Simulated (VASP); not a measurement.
SiO2: single point with PBE

Crystal: SiO2.

```
CELL_PARAMETERS angstrom
-4.47204 4.47204 2.61177
4.47204 -4.47204 2.61177
4.47204 4.47204 -2.61177
ATOMIC_POSITIONS crystal
Si 0.82433 0.82929 0.64620
Si 0.16959 0.82236 0.99661
Si 0.82669 0.18625 0.00598
Si 0.16963 0.17381 0.34943
O 0.00670 0.79708 0.79085
O 0.20778 0.00710 0.21232
O 0.79334 0.99524 0.79106
O 0.00668 0.21089 0.20916
O 0.99958 0.99965 0.49586
O 0.49580 0.00083 0.00279
O 0.99765 0.49366 0.99968
O 0.49814 0.49779 0.49793
```

This cell differs from its parent crystal: atoms moved at random.

```
Program                : VASP 6.6.1
Task                   : single point
Functional             : PBE
Potentials or basis    : VASP PAW PBE potentials, release 64 (Si, O)
Cutoff                 : 520 eV
k mesh                 : 6 × 6 × 6
Occupations            : fermi-dirac, width 0.05 eV
Spin                   : no spin polarisation
Dipole correction      : no
Further INCAR settings : ALGO = Normal; EDIFF = 1e-06; NBANDS = 44
```

```yaml
Pressure: 4.9 GPa
Largest_force: 3.951 eV/Å
Band_gap_on_the_k_mesh: 5.27 eV (least direct gap 5.31 eV)
```

Forces in eV/Å, atoms in the order of the input:
```
Si  -2.564  0.164 -0.795
Si   0.924  1.840 -0.286
Si  -2.468  0.734 -2.733
Si   1.222  2.181  1.105
O   -0.358 -1.476 -0.180
O   -3.567  0.280 -0.271
O    3.937 -0.330  0.016
O    0.757 -3.066 -0.113
O    0.599  0.413 -0.956
O   -0.427  0.590  0.736
O    1.581 -1.618  2.905
O    0.362  0.288  0.573
```

Stress tensor (GPa, compression positive):
```
 4.49 -1.88 -0.02
-1.88  6.71 -1.66
-0.02 -1.66  3.46
```

Levels at points of the mesh, in eV from the valence-band top:
```csv
k point,band 29,band 30,band 31,band 32,band 33,band 34,band 35,band 36
"(0.00, 0.00, 0.00)",-1.02,-0.83,-0.16,-0.04,5.27,8.08,8.49,8.63
"(0.50, 0.00, 0.00)",-1.14,-0.86,-0.82,-0.32,7.41,7.61,8.44,8.81
"(0.50, 0.00, 0.50)",-1.13,-0.90,-0.65,-0.41,7.45,7.58,8.43,8.75
"(0.00, 0.50, 0.50)",-1.13,-1.05,-0.65,-0.44,7.50,7.54,8.50,8.63
"(0.00, 0.50, 0.00)",-1.29,-0.83,-0.75,-0.35,7.49,7.54,8.44,8.71
"(0.50, 0.50, 0.00)",-0.62,-0.58,-0.44,-0.23,6.47,6.69,8.57,8.71
"(0.00, 0.00, 0.50)",-0.73,-0.71,-0.44,-0.13,6.36,6.84,8.31,8.88
"(0.50, 0.50, 0.50)",-1.11,-0.33,-0.19,0.00,7.26,7.45,7.65,7.84
```

It took 43 min on 1 thread of Oxide Virtual Turin-like Processor, with other jobs on the host, peak memory 0.82 GiB.

Caveat: the cell differs from its parent crystal (atoms moved at random); the cell stands under pressure; forces of over 1 eV/Å act on the atoms, so gaps and moduli don't describe the material at rest. A k mesh can miss the band edges.
